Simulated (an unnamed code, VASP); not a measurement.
## Two plane-wave programs on CaSi3N2

```
Ca Si N
1.0
     3.91244    0.00000    0.00000
     0.00000    3.91244    0.00000
     0.00000    0.00000    6.22947
Ca Si N
1 3 2
Direct
  0.00000 0.00000 0.50000
  0.50000 0.50000 0.00000
  0.00000 0.00000 0.00000
  0.50000 0.50000 0.50000
  0.00000 0.50000 0.35507
  0.50000 0.00000 0.64493
```

Change from the starting cell: species swapped into the Li3MnAs2 type (P-4m2, No. 115).

Alike in both runs: functional PBE; k mesh 10 × 10 × 6; occupations gaussian, width 0.1 eV; no spin polarisation.

The unnamed code relaxed the structure, and its values are those at the end. VASP's run is a single point on that final structure, the one shown.

|  | VASP | unnamed code |
| --- | --- | --- |
| version | VASP 6.6.1 | unnamed code |
| potentials or method | VASP PAW PBE potentials, release 64 (Ca_sv, Si, N) | scalar-relativistic, plane waves, PAW |
| plane-wave cutoff (eV) | 600 | 420 |
| valence electrons in the cell | 32 | 32 |

VASP gave:

```
gap on the k mesh at the Fermi level (eV) : none
pressure (GPa)                            : 0.3
rms of the force components (eV/Å)        : 0.018
```

Task: Estimate the unnamed code's values.

Result: gap on the k mesh at the Fermi level (eV): none; pressure (GPa): 0.0; rms of the force components (eV/Å): 0.000.

A gap of «none» marks a metal or a gap that the smearing closes. With one functional, cell and mesh, what is left measures potentials, basis and numerics.

Run times:

- unnamed code: 97 s of wall time on 1 thread of an Intel Xeon at 2.7 GHz, started by `dft run input.yaml --threads 1 --pin off --max-ram 2560MiB --backend cpu --events-out ev --progress --plain --runs-dir out`.

Each run was timed once on a shared host, so it is rough. The unnamed code's time covers its whole relaxation, of 5 steps. The unnamed code was a development build.
